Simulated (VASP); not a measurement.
Write the native input for VASP 6.6.1 that does the following.

| Item | Value |
| --- | --- |
| Task | single point |
| Functional | PBEsol |
| Potentials or basis | VASP PAW PBE potentials, release 64 (Cs_sv, Br) |
| Cutoff | 400 eV |
| k mesh | 4 × 4 × 4 |
| Occupations | fermi-dirac, width 0.026 eV |
| Spin | no spin polarisation |
| Dipole correction | no |
| Further INCAR settings | ALGO = Normal; EDIFF = 1e-06; NBANDS = 15 |

The structure of CsBr lies in POSCAR:

```
CsBr
1.0
    0.0000000000      3.6569616476      3.6569616476
    3.6569616476      0.0000000000      3.6569616476
    3.6569616476      3.6569616476      0.0000000000
Cs Br
1 1
Direct
   -0.0002120613     -0.0044500057      0.0022711477
    0.5087698968      0.5024515368      0.4955173651
```

One way to write it, as run:

INCAR

```
SYSTEM = CsBr
ALGO = Normal ; EDIFF = 1E-6
ENCUT = 400 ; GGA = PS
GGA_COMPAT = .False. ; ISIF = 2
ISMEAR = -1 ; LASPH = .True.
LCHARG = .False. ; LREAL = .False.
LWAVE = .False. ; NBANDS = 15
NELM = 120 ; PREC = Accurate
SIGMA = 0.026
```

KPOINTS

```
k-points
0
Gamma
  4 4 4
  0 0 0
```

Potentials or basis: VASP PAW PBE potentials, release 64 (Cs_sv, Br).

Command:

```sh
$ cat potpaw_PBE.64/Cs_sv/POTCAR potpaw_PBE.64/Br/POTCAR > POTCAR
$ mpirun -np 1 vasp_std > vasp.out
```

It gave:

- Pressure: -0.5 GPa
- Largest force: 0.044 eV/Å
- Band gap on the k mesh: 4.21 eV

Caveat: the atoms stand as in a frame of molecular dynamics; the structure was generated, so it needn't be the stable form of CsBr; the PAW data sets were made with another functional, which shifts forces and pressure a little; spin-orbit coupling is left out, which moves the levels of the heavy elements.

It took 49 s on 1 thread of Intel Xeon 8259CL (shared host), peak memory 0.21 GiB.
